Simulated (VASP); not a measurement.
A run of VASP 6.6.1 is set up as follows.

File INCAR:

```
ALGO = Normal
EDIFF = 1E-8
ENCUT = 520
GGA = PE
ISIF = 2
ISMEAR = -1
LASPH = T
LCHARG = F
LEFG = T
LREAL = F
LWAVE = F
NBANDS = 20
NELM = 80
PREC = Accurate
SIGMA = 0.08
```

The input KPOINTS:

```
k-points
0
Gamma
  17 17 9
```

The input POSCAR:

```
Tc
1.0
    2.6845419187      0.0000000000      0.0000000000
   -1.3422709594      2.3248814992      0.0000000000
    0.0000000000      0.0000000000      4.3089834395
Tc
2
Direct
    0.3333333333      0.6666666667      0.2500000000
    0.6666666667      0.3333333333      0.7500000000
```

Potentials or basis: VASP PAW PBE potentials, release 64 (Tc_pv).

Launch:

```sh
$ cat potpaw_PBE.64/Tc_pv/POTCAR > POTCAR
$ mpirun -np 1 vasp_std > vasp.out
```

Problem. Predict the pressure.

Solution. 24.4 GPa.

Problem. Estimate the band gap on the k mesh.

Solution. Zero (bands 13 and 14 overlap by 3.26 eV).

Stress tensor (GPa, compression positive):
```
24.75  0.00  0.00
 0.00 24.75  0.00
 0.00  0.00 23.65
```

Caveat: the cell stands under pressure; without QUAD_EFG the Cq values of the log hold for a quadrupole moment of 1 mb, not for the nuclei.

Run time: the VASP run behind this (2 atoms in its input) took 27 s of wall time on one MPI rank of Intel Xeon 6975P-C (Granite Rapids). The host was shared, so the time is rough.
